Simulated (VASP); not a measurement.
# InAsH2 in VASP: a series of runs, part 2 of 2

VASP 6.6.1. The steps go on from the part before.

## (4) Single point, PBE+D3(BJ)

File INCAR:

```
SYSTEM = InAsH2
PREC = Accurate ; ENCUT = 400
EDIFF = 1E-6 ; ISMEAR = 0
SIGMA = 0.05 ; LREAL = .FALSE.
LASPH = .TRUE. ; NELM = 120
ALGO = Normal ; ISIF = 2
LWAVE = .FALSE. ; LCHARG = .FALSE.
LDIPOL = .TRUE. ; IDIPOL = 3
DIPOL = 0.5 0.5 0.287 ; GGA = PE
IVDW = 12 ; NBANDS = 18
GGA_COMPAT = .FALSE. ; NELMDL = -8
```

File KPOINTS:

```
regular mesh
0
G
  6 6 1
  0 0 0
```

File POSCAR:

```
InAsH2
1.0
    4.3353547912      0.0000000000      0.0000000000
   -2.1676773956      3.7545273836      0.0000000000
    0.0000000000      0.0000000000     18.6695326066
In As H
1 1 2
Direct
    0.3333333333      0.6666666667      0.2501151317
    0.6666666667      0.3333333333      0.2142528195
   -0.0749650295      0.0000000000      0.3427794761
    0.0749650295      0.0000000000      0.3427794761
```

Potentials or basis: VASP PAW PBE potentials, release 64 (In_d, As, H).

Launch:

```sh
> cat potpaw_PBE.64/In_d/POTCAR potpaw_PBE.64/As/POTCAR potpaw_PBE.64/H/POTCAR > POTCAR
> mpirun -np 1 vasp_std > vasp.out
```

OUTCAR:

```text
SYSTEM = InAsH2
   PREC = Accurate
   ENCUT = 400
   EDIFF = 1E-6
   ISMEAR = 0
   LREAL = .FALSE.
   LASPH = .TRUE.
   NELM = 120
   ISIF = 2
   GGA = PE
   IVDW = 12
   NELMDL = -8
 IVDW          = 12

 ion  position               nearest neighbor table
   1  0.333  0.667  0.250-   2 2.59   2 2.59   2 2.59
   2  0.667  0.333  0.214-   1 2.59   1 2.59   1 2.59
   3  0.925  0.000  0.343-   4 0.65
   4  0.075  0.000  0.343-   3 0.65

  LATTYP: Found a hexagonal cell.
 ALAT       =     4.3353547912
 C/A-ratio  =     4.3063448105

  Lattice vectors:

 A1 = (   4.3353547912,   0.0000000000,   0.0000000000)
 A2 = (  -2.1676773956,   3.7545273836,   0.0000000000)
 A3 = (   0.0000000000,   0.0000000000,  18.6695326066)

Analysis of symmetry for initial positions (statically):
=====================================================================
 Subroutine PRICEL returns:
 Original cell was already a primitive cell.

 Routine SETGRP: Setting up the symmetry group for a
 hexagonal supercell.

 Subroutine GETGRP returns: Found  2 space group operations
 (whereof  2 operations were pure point group operations)
 out of a pool of 24 trial point group operations.

The static configuration has the point symmetry C_1h.

Analysis of symmetry for dynamics (positions and initial velocities):
=====================================================================
 Subroutine PRICEL returns:
 Original cell was already a primitive cell.

 Routine SETGRP: Setting up the symmetry group for a
 hexagonal supercell.

 Subroutine GETGRP returns: Found  2 space group operations
 (whereof  2 operations were pure point group operations)
 out of a pool of 24 trial point group operations.

The dynamic configuration has the point symmetry C_1h.

 Subroutine INISYM returns: Found  2 space group operations
 (whereof  2 operations are pure point group operations),
 and found     1 'primitive' translations

[... 111 lines left out ...]
   GGA     = PE    functional components
   LHFCALC =     F    Hartree Fock is set to
   AEXX    =    0.0000 exact exchange contribution
   IVDW    =    12    specifies the selected vdW correction
   LEPSILON=     F    determine dielectric tensor
   LRPA    =     F    only Hartree local field effects (RPA)
 non-spin polarized calculation
 Gauss-broadening in eV      SIGMA  =   0.05
  energy-cutoff  :      400.00
  volume of cell :      303.89
 maximum number of plane-waves:      5540
   NGX = 15   NGY = 15   NGZ = 61

 dipolmoment           0.000000      0.000000      0.000018 electrons x Angstroem

 number of electron      19.9999993 magnetization

 dipolmoment           0.000000      0.000000     -0.101124 electrons x Angstroem

 Free energy of the ion-electron system (eV)
  ---------------------------------------------------
  ext. energy  EPLUGINS =         0.00000000
  ---------------------------------------------------
  free energy    TOTEN  =       -13.22548985 eV

  energy without entropy =      -13.22548985  energy(sigma->0) =      -13.22548985

 E-fermi :  -2.9496     XC(G=0):  -2.5875

 val. band max:       -3.1658313126   @ k =   0.0000   0.0000   0.0000
 cond. band min:      -2.3007485996   @ k =   0.0000   0.0000   0.0000
 fundamental gap:      0.8650827130
 Fermi energy:        -2.9496127380

 k-point     1 :       0.0000    0.0000    0.0000
  band No.  band energies     occupation
      1     -17.2578      2.00000
      2     -17.1452      2.00000
      3     -17.1429      2.00000
      4     -17.0563      2.00000
      5     -17.0557      2.00000
      6     -13.6238      2.00000
[... 250 lines left out ...]
      5     -17.0226      2.00000
      6     -12.2984      2.00000
[... 10 lines left out ...]
     17       4.1774      0.00000
     18       4.8653      0.00000

------------------------ aborting loop because EDIFF is reached ----------------------------------------

 vacuum level on the upper side and lower side of the slab       (xc-potential included)        -0.689         0.390

 Edisp (eV)   -0.37160

 E8    (eV) :    -0.1670

  FORCE on cell =-STRESS in cart. coord.  units (eV):
  Direction    XX          YY          ZZ          XY          YZ          ZX
  --------------------------------------------------------------------------------------
  -------------------------------------------------------------------------------------
  Total       3.57963     0.40720     0.59258     0.00000     0.13031     0.00000
  in kB      18.87274     2.14686     3.12424     0.00000     0.68702     0.00000
  external pressure =        8.05 kB  Pullay stress =        0.00 kB

 VOLUME and BASIS-vectors are now :
 -----------------------------------------------------------------------------
  energy-cutoff  :      400.00
  volume of cell :      303.89
      direct lattice vectors                 reciprocal lattice vectors
     4.335354791  0.000000000  0.000000000     0.230661629  0.133172554  0.000000000
    -2.167677396  3.754527384  0.000000000     0.000000000  0.266345108  0.000000000
     0.000000000  0.000000000 18.669532607     0.000000000  0.000000000  0.053563205

 POSITION                                       TOTAL-FORCE (eV/Angst)
 -----------------------------------------------------------------------------------
     -0.00000      2.50302      4.66953        -0.000000     -0.030932     -0.265082
      2.16768      1.25151      4.00000        -0.000000     -0.031947     -0.118827
      4.01035      0.00000      6.39953        -4.927294      0.031440      0.191955
      0.32500      0.00000      6.39953         4.927294      0.031440      0.191955
 -----------------------------------------------------------------------------------
    total drift:                               -0.000000      0.000001      0.000036

  FREE ENERGIE OF THE ION-ELECTRON SYSTEM (eV)
  ---------------------------------------------------
  free  energy   TOTEN  =       -13.5970918025 eV

  energy  without entropy=      -13.5970918025  energy(sigma->0) =      -13.59709180

 vacuum level on the upper side and lower side of the slab         1.144         2.249
```

Wall time 63 s (1 thread of Intel Xeon (Emerald Rapids), shared host); peak memory 0.34 GiB.

What came out:

```yaml
Free_energy: -13.5971 eV
Largest_force: 4.931 eV/Å
Band_gap_on_the_k_mesh: 0.87 eV
Dispersion_energy_per_atom: -0.093 eV
```

Forces in eV/Å, atoms in the order of the input:
```
In   0.000 -0.031 -0.265
As   0.000 -0.032 -0.119
H   -4.927  0.031  0.192
H    4.927  0.031  0.192
```

Caveat: spin-orbit coupling is left out, which moves the levels of the heavy elements.

## (5) Summary

| cell | gap on the mesh (eV) | largest force (eV/Å) |
| --- | --- | --- |
| as given, atomic positions A | 0.85 | 3.33 |
| as given, atomic positions B | 0.13 | 1.23 |
| as given, atomic positions C | 0.87 | 4.93 |

Alike in all rows: task single point; level PBE+D3(BJ); potentials or basis VASP PAW PBE potentials, release 64 (In_d, As, H); no spin polarisation; k mesh 6 × 6 × 1; cutoff (eV) 400; smearing gaussian 0.05 eV.

Caveats: spin-orbit coupling is left out, which moves the levels of the heavy elements.

Total energies depend on the potentials used, so only differences within one code and one set of settings carry meaning.
